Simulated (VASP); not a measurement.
# TiSi24O48 (a cell with a defect) in VASP: single point with PBE

Aim: the single point of TiSi24O48 (a cell with a defect) with PBE.

Program: VASP 6.6.1. These are calculated values, not measurements. Logs are shortened: lines on timing, memory, paths and dates and some standing lists are left out, and cuts for length are marked.

**1. The cell of the first run**

The cell holds a defect, 73 atoms: a = 10.042 Å, b = 10.042 Å, c = 11.019 Å, α = 90.00°, β = 90.00°, γ = 120.00°.

**2. Single point, PBE, collinear spin**

File INCAR:

```
PREC = Accurate
ENCUT = 520
EDIFF = 1E-6
ISMEAR = 0
SIGMA = 0.01
LREAL = Auto
LASPH = True
NELM = 200
ALGO = Normal
ISIF = 2
LWAVE = False
LCHARG = False
ISPIN = 2
MAGMOM = 0 0 0 0 0 0 0 0 0 0 0 0 0 0 0 0 0 0 0 0 0 0 0 0 0 0 0 0 0 0 0 0 0 0 0 0 0 0 0 0 0 0 0 0 0 0 0 0 0 0 0 0 0 -0.01 0 0 0 0 0 0 0 0 0 0 0 0 0 0 0 0 0 0 0.8
LORBIT = 11
NUPDOWN = 1.0
LMAXMIX = 4
GGA = PE
NELECT = 393.0
NBANDS = 244
GGA_COMPAT = False
```

File KPOINTS:

```
Automatic mesh
0
Gamma
  1 1 1
```

File POSCAR:

```
TiSi24O48
1.0
   10.0416380576      0.0000000014      0.0000000000
   -5.0208190276      8.6963136514      0.0000000000
    0.0000000000      0.0000000000     11.0185484200
Si O Ti
24 48 1
Direct
   -0.0047954954      0.2361512813      0.1731717865
    0.2464754674      0.2615406165     -0.0052888688
    0.2434026416     -0.0023630478      0.3242052216
    0.0038637363      0.2401435037      0.6594202788
    0.2987516827      0.2769794106      0.5038018978
    0.2398713374      0.0005950553      0.8358095354
   -0.0036233533      0.7427536332      0.1698602152
    0.2481918705      0.7571738067     -0.0001706424
    0.2517840579      0.4938244663      0.3394336016
    0.0031319900      0.7464391591      0.6626255142
    0.2635222050      0.7596541899      0.4967516404
    0.2284548158      0.5111178435      0.8283067494
    0.4943610170      0.2518331666      0.1588207773
    0.7705873246      0.2823973454      0.0041217611
    0.7002775903     -0.0220919307      0.3289689122
    0.5163372944      0.2316117401      0.6811857857
    0.7476703639      0.2417804544      0.4931563464
    0.7526336993      0.0145574038      0.8380915291
    0.4832422598      0.7148411423      0.1514608403
    0.7598448002      0.7607057695     -0.0030285234
    0.7360063656      0.4958257956      0.3358254316
    0.5048289223      0.7568001598      0.6738766257
    0.7559166814      0.7540243505      0.5083282286
    0.7511956462      0.5090933467      0.8326430997
    0.0880127372      0.3284995040      0.3021376519
    0.3330791169      0.4340956991      0.4382158159
    0.1044230449      0.1952373703      0.0952915685
    0.2127297187      0.1304425576      0.4015261452
    0.4039480628      0.3068798047      0.0678774392
    0.3721586186      0.0889104244      0.2237690950
    0.0889248219      0.3972941194      0.7335303070
    0.2570720847      0.4116539712      0.9303001959
    0.1291490674      0.2076239931      0.5778061119
    0.2083437981      0.1322977582      0.8916567733
    0.4414062676      0.2881208077      0.5722515525
    0.3800426635      0.0738695868      0.7366945501
    0.0721407542      0.8871220950      0.2698939160
    0.2962707408      0.9134823120      0.4209363956
    0.1294900237      0.7140137637      0.1138708483
    0.2131263858      0.6149640825      0.4026235496
    0.4082826109      0.7735138027      0.0507975235
    0.3526382801      0.5568965102      0.2172991537
    0.0840146181      0.8766709315      0.7661476411
    0.2858492806      0.9212999956      0.9434259930
    0.1236408548      0.7116425561      0.5911213567
    0.1787623385      0.6243612284      0.8943667693
    0.4225142382      0.8010175674      0.5656152276
    0.3817984076      0.6037890470      0.7459146757
    0.5768146687      0.3779912635      0.2672739300
    0.7866094186      0.4016590826      0.4299128103
    0.6172188000      0.2219321130      0.0864680051
    0.6658622205      0.1007419914      0.3943798209
    0.9100117753      0.3080605019      0.0990686319
    0.8700776813      0.0784003766      0.2550343569
    0.5909918839      0.3656776887      0.7815022534
    0.8204061406      0.4453047172      0.9379756355
    0.6470957086      0.2044220791      0.6154207611
    0.7419586795      0.1541704110      0.9022747062
    0.9112132371      0.2397196511      0.5303368430
    0.8944656741      0.0901391601      0.7373605712
    0.5577604158      0.8466024915      0.2602001784
    0.7863298258      0.9174616963      0.4311179913
    0.6198871856      0.6936867740      0.0963107015
    0.7034819395      0.6170799097      0.4115567094
    0.9158641343      0.7924544934      0.0662749936
    0.8755765980      0.5873334750      0.2410982986
    0.5951115649      0.9018927194      0.7651915184
    0.7911432335      0.9240060879      0.9414304426
    0.6269063625      0.7161343633      0.6086328196
    0.7136802550      0.6355959823      0.8892036917
    0.9271464186      0.8150146529      0.5627649751
    0.8700242033      0.5846689619      0.7187078930
   -0.0002967210      0.1123194843      0.4161049943
```

Potentials or basis: VASP PAW PBE potentials, release 64 (Si, O, Ti_sv).

Started as:

```
$ cat potpaw_PBE.64/Si/POTCAR potpaw_PBE.64/O/POTCAR potpaw_PBE.64/Ti_sv/POTCAR > POTCAR
$ mpirun -np 1 vasp_gam > vasp.out
```

OUTCAR:

```text
PREC = Accurate
   ENCUT = 520
   EDIFF = 1E-6
   ISMEAR = 0
   LREAL = Auto
   LASPH = True
   NELM = 200
   ISIF = 2
   ISPIN = 2
   LORBIT = 11
   NUPDOWN = 1.0
   GGA = PE
   NELECT = 393.0

 ion  position               nearest neighbor table
   1  0.995  0.236  0.173-  53 1.59  27 1.60  25 1.70  54 1.71  73 2.96   2 3.11  14 3.13
   2  0.246  0.262  0.995-  34 1.62  32 1.62  29 1.62  27 1.66   1 3.11  13 3.12   6 3.12
   3  0.243  0.998  0.324-  30 1.60  38 1.61  37 1.62  28 1.73   7 3.04  13 3.12  11 3.14
   4  0.004  0.240  0.659-  31 1.59  60 1.60  59 1.70  33 1.71  73 2.96  18 3.11  12 3.13
   5  0.299  0.277  0.504-  35 1.57  26 1.61  33 1.69  28 1.71  73 2.78   9 3.04  16 3.13
   6  0.240  0.001  0.836-  44 1.62  43 1.62  34 1.63  36 1.64   8 3.07  16 3.09  10 3.12   2 3.12
[... 64 lines left out ...]
  59  0.911  0.240  0.530-   4 1.70  17 1.70  73 2.27
  60  0.894  0.090  0.737-   4 1.60  18 1.66
  61  0.558  0.847  0.260-  15 1.57  19 1.66
  62  0.786  0.917  0.431-  15 1.70  23 1.73  73 2.06
  63  0.620  0.694  0.096-  19 1.61  20 1.64
  64  0.703  0.617  0.412-  23 1.61  21 1.64
  65  0.916  0.792  0.066-   7 1.62  20 1.62
  66  0.876  0.587  0.241-  21 1.62   7 1.62
  67  0.595  0.902  0.765-  22 1.62  18 1.62
  68  0.791  0.924  0.941-  18 1.62  20 1.63
  69  0.627  0.716  0.609-  23 1.60  22 1.64
  70  0.714  0.636  0.889-  20 1.62  24 1.62
  71  0.927  0.815  0.563-  23 1.62  10 1.67
  72  0.870  0.585  0.719-  10 1.62  24 1.63
  73  1.000  0.112  0.416-  28 2.06  62 2.06  54 2.13  33 2.13  59 2.27  25 2.27   5 2.78  15 2.78
                             1 2.96   4 2.96

  LATTYP: Found a hexagonal cell.
 ALAT       =    10.0416380576
 C/A-ratio  =     1.0972859564

  Lattice vectors:

 A1 = (  10.0416380576,   0.0000000014,   0.0000000000)
 A2 = (  -5.0208190276,   8.6963136514,   0.0000000000)
 A3 = (   0.0000000000,   0.0000000000,  11.0185484200)

Analysis of symmetry for initial positions (statically):
=====================================================================
 Subroutine PRICEL returns:
 Original cell was already a primitive cell.

 Routine SETGRP: Setting up the symmetry group for a
 hexagonal supercell.

 Subroutine GETGRP returns: Found  1 space group operations
 (whereof  1 operations were pure point group operations)
 out of a pool of 24 trial point group operations.

The static configuration has the point symmetry C_1 .

Analysis of symmetry for dynamics (positions and initial velocities):
=====================================================================
 Subroutine PRICEL returns:
 Original cell was already a primitive cell.

 Routine SETGRP: Setting up the symmetry group for a
 hexagonal supercell.

 Subroutine GETGRP returns: Found  1 space group operations
 (whereof  1 operations were pure point group operations)
 out of a pool of 24 trial point group operations.

The dynamic configuration has the point symmetry C_1 .

Analysis of structural, dynamic, and magnetic symmetry:
=====================================================================
 Subroutine PRICEL returns:
 Original cell was already a primitive cell.

 Routine SETGRP: Setting up the symmetry group for a
 hexagonal supercell.

 Subroutine GETGRP returns: Found  1 space group operations
 (whereof  1 operations were pure point group operations)
 out of a pool of 24 trial point group operations.

The overall configuration has the point symmetry C_1 .

 Subroutine INISYM returns: Found  1 space group operations
 (whereof  1 operations are pure point group operations),
 and found     1 'primitive' translations

----------------------------------------------------------------------------------------

                                     Primitive cell
[... 213 lines left out ...]
   IBRION =     -1    ionic relax: 0-MD 1-quasi-New 2-CG
   NFREE  =      0    steps in history (QN), initial steepest desc. (CG)
   ISIF   =      2    stress and relaxation
   ISYM   =      2    0-nonsym 1-usesym 2-fastsym
   POTIM  = 0.5000    time-step for ionic-motion
   TEBEG  =    0.0;   TEEND  =   0.0 temperature during run
   PSTRESS=    0.0 pullay stress
   NELECT =     393.0000    total number of electrons
   NUPDOWN=       1.0000    fix difference up-down
   EMIN   =  10.00;   EMAX   =-10.00  energy-range for DOS
   EFERMI =   0.00;   METHOD = LEGACY
   ISMEAR =     0;   SIGMA  =   0.01  broadening in eV -4-tet -1-fermi 0-gaus
   EFERMI_NEDOS =   21; number of points for ismear=-14 and -15
   IALGO  =     38    algorithm
   IMIX   =      4    mixing-type and parameters
     AMIX     =   0.40;   BMIX     =  1.00
     AMIX_MAG =   1.60;   BMIX_MAG =  1.00
  volume/ion in A,a.u.               =      13.18        88.95
  Fermi-wavevector in a.u.,A,eV,Ry     =   1.214649  2.295355 20.073673  1.475373
  Thomas-Fermi vector in A             =   2.350062
   LORBIT       =     11    0 simple, 1 ext, 2 COOP (PROOUT), +10 PAW based schemes
   GGA     = PE    functional components
   LHFCALC =     F    Hartree Fock is set to
   AEXX    =    0.0000 exact exchange contribution
   IVDW    =     0    specifies the selected vdW correction
   LEPSILON=     F    determine dielectric tensor
   LRPA    =     F    only Hartree local field effects (RPA)
 spin polarized calculation
 Gauss-broadening in eV      SIGMA  =   0.01
  energy-cutoff  :      520.00
  volume of cell :      962.20
 maximum number of plane-waves:     12960
 NGX is ok and might be reduce to    80

 number of electron     392.9999974 magnetization       0.9999984

 Free energy of the ion-electron system (eV)
  ---------------------------------------------------
  ext. energy  EPLUGINS =         0.00000000
  ---------------------------------------------------
  free energy    TOTEN  =      -586.92018844 eV

  energy without entropy =     -586.92018844  energy(sigma->0) =     -586.92018844

 E-fermi :   1.2283     XC(G=0):  -8.9671

 val. band max:        2.6636167148   @ k =   0.0000   0.0000   0.0000
 cond. band min:       3.2753740994   @ k =   0.0000   0.0000   0.0000
 fundamental gap:      0.6117573846
 Fermi energy:         2.8889996251

 spin component 1

 k-point     1 :       0.0000    0.0000    0.0000
  band No.  band energies     occupation
      1     -56.0618      1.00000
      2     -32.5484      1.00000
      3     -32.3939      1.00000
      4     -32.0369      1.00000
      5     -19.1813      1.00000
      6     -18.8782      1.00000
[... 200 lines left out ...]
    207       8.6468      0.00000
    208       8.8220      0.00000
 Fermi energy:         1.2283349178

 spin component 2

 k-point     1 :       0.0000    0.0000    0.0000
  band No.  band energies     occupation
      1     -55.1951      1.00000
      2     -32.1006      1.00000
      3     -31.6063      1.00000
      4     -30.6723      1.00000
      5     -19.1782      1.00000
      6     -18.8762      1.00000
[... 200 lines left out ...]
    207       8.6501      0.00000
    208       8.8503      0.00000
 [bands above 208 left out]

------------------------ aborting loop because EDIFF is reached ----------------------------------------

  FORCE on cell =-STRESS in cart. coord.  units (eV):
  Direction    XX          YY          ZZ          XY          YZ          ZX
  --------------------------------------------------------------------------------------
  -------------------------------------------------------------------------------------
  Total      -25.4188333    -28.6258069    -28.5450154      2.8362177     -0.0579290     -0.0823606
  in kB      -42.3254956    -47.6655026    -47.5309748      4.7226526     -0.0964589     -0.1371406
  external PRESSURE =     -45.8406576 kB  Pullay stress =       0.0000000 kB

 VOLUME and BASIS-vectors are now :
 -----------------------------------------------------------------------------
  energy-cutoff  :      520.00
  volume of cell :      962.20
      direct lattice vectors                 reciprocal lattice vectors
    10.041638058  0.000000001  0.000000000     0.099585346  0.057495626  0.000000000
    -5.020819028  8.696313651  0.000000000    -0.000000000  0.114991253  0.000000000
     0.000000000  0.000000000 11.018548420     0.000000000  0.000000000  0.090756056

 POSITION                                       TOTAL-FORCE (eV/Angst)
 -----------------------------------------------------------------------------------
      8.80781      2.05365      1.90810         0.001192     -0.029869      0.034564
      1.16187      2.27444     10.96027        -0.011941      0.010920      0.015831
     -2.56479      8.67576      3.57227        -0.005931      0.032064      0.018351
     -1.16692      2.08836      7.26585         0.025290     -0.006776     -0.033820
      1.60929      2.40870      5.55117         0.001006     -0.003607     -0.011496
      2.40571      0.00517      9.20941        -0.013899      0.004682     -0.004691
[... 65 lines left out ...]
      5.80095      5.08446      7.91912        -0.017675      0.002857      0.001356
      9.47472      0.97677      4.58487         0.004606      0.000932     -0.006097
 -----------------------------------------------------------------------------------
    total drift:                                0.005049     -0.002838      0.004915

  FREE ENERGIE OF THE ION-ELECTRON SYSTEM (eV)
  ---------------------------------------------------
  free  energy   TOTEN  =      -586.9201884388 eV

  energy  without entropy=     -586.9201884388  energy(sigma->0) =     -586.92018844

 total charge

# of ion       s       p       d       tot
------------------------------------------
    1        0.634   0.946   0.000   1.580
    2        0.627   0.957   0.000   1.585
    3        0.637   0.961   0.000   1.597
    4        0.634   0.946   0.000   1.579
    5        0.638   0.961   0.000   1.599
    6        0.633   0.970   0.000   1.603
[... 65 lines left out ...]
   72        1.547   3.675   0.000   5.222
   73        2.135   6.123   1.776  10.034
--------------------------------------------------
tot         91.545 205.490   1.776 298.811

 magnetization (x)

# of ion       s       p       d       tot
------------------------------------------
    1        0.000  -0.000   0.000   0.000
    2       -0.000  -0.000   0.000  -0.000
    3        0.000   0.000   0.000   0.000
    4        0.000  -0.000   0.000   0.000
    5        0.001   0.001   0.000   0.001
    6       -0.000  -0.000   0.000  -0.000
[... 65 lines left out ...]
   72       -0.000  -0.000   0.000  -0.000
   73        0.005   0.005   0.880   0.891
--------------------------------------------------
tot          0.006  -0.005   0.880   0.882
```

Wall time 41 min (1 thread of Intel Xeon 8259CL, shared host); peak memory 1.4 GiB.

Results:

```
Free energy                                           : -586.9202 eV
Largest force                                         : 0.064 eV/Å
Net moment                                            : 1.00 μB per cell
Site moments                                          : Si +0.00, -0.00 (each value once); O +0.00, -0.00, -0.01 (each value once); Ti +0.89 μB
Valence electrons inside the program's atomic spheres : Si 1.58, 1.60, 1.59 (each value once); O 5.17, 5.22, 5.18, 5.23, 5.24, 5.20, 5.21 (each value once); Ti 10.03
```

Forces on the atoms (eV/Å):
```
Si   0.001 -0.030  0.035
Si  -0.012  0.011  0.016
Si  -0.006  0.032  0.018
Si   0.025 -0.007 -0.034
Si   0.001 -0.004 -0.011
Si  -0.014  0.005 -0.005
Si  -0.006 -0.010  0.014
Si   0.013  0.015  0.016
Si  -0.005 -0.015  0.011
Si   0.012  0.002 -0.013
Si   0.005  0.014 -0.025
Si  -0.008 -0.026 -0.014
Si  -0.003 -0.023  0.015
Si   0.027 -0.006  0.029
Si   0.004  0.003 -0.001
Si   0.002 -0.009 -0.031
Si   0.004 -0.001 -0.018
Si  -0.003  0.015 -0.007
Si  -0.001 -0.005  0.024
Si   0.003  0.013  0.009
Si  -0.013 -0.004  0.017
Si   0.016 -0.009 -0.015
Si  -0.029  0.021 -0.024
Si  -0.017 -0.005 -0.012
O    0.019  0.016 -0.014
O   -0.015  0.010 -0.013
O    0.027  0.018 -0.030
O    0.041 -0.016 -0.001
O   -0.004 -0.010  0.000
O   -0.003  0.028 -0.011
O    0.022  0.018  0.024
O   -0.013 -0.007 -0.013
O   -0.014  0.020  0.025
O    0.014 -0.002 -0.003
O    0.045 -0.016  0.044
O   -0.014 -0.005  0.012
O    0.004 -0.029 -0.019
O   -0.010 -0.029  0.008
O    0.006  0.017 -0.004
O   -0.006  0.019  0.012
O   -0.019 -0.006 -0.006
O   -0.001  0.014 -0.011
O    0.011 -0.002 -0.005
O   -0.006 -0.008 -0.004
O   -0.015  0.009  0.011
O    0.000  0.010  0.007
O    0.004 -0.016  0.011
O   -0.019  0.008  0.005
O    0.010 -0.006 -0.009
O   -0.010  0.011 -0.006
O    0.010  0.019 -0.013
O    0.004  0.020  0.022
O   -0.040 -0.009 -0.032
O   -0.016  0.017 -0.025
O    0.023  0.015  0.012
O   -0.009  0.006 -0.008
O   -0.012  0.006  0.014
O    0.009  0.004  0.009
O   -0.024 -0.004  0.013
O   -0.022 -0.012  0.027
O   -0.005 -0.044 -0.039
O   -0.006 -0.059  0.006
O    0.014  0.013 -0.012
O    0.026  0.005 -0.002
O   -0.009 -0.009 -0.001
O   -0.003  0.019 -0.001
O    0.010 -0.002 -0.006
O   -0.005 -0.015 -0.003
O   -0.024  0.018  0.017
O    0.010  0.001  0.002
O    0.030 -0.013  0.023
O   -0.018  0.003  0.001
Ti   0.005  0.001 -0.006
```

Caveat: the k points lie up to 0.72 Å⁻¹ apart; the cell carries a net charge on a neutralising background, which shifts energy and pressure; the cell is charged against a uniform background, so pressure and absolute levels hang on convention; the total moment is fixed, so each spin has its own Fermi level and the state may be an excited one.
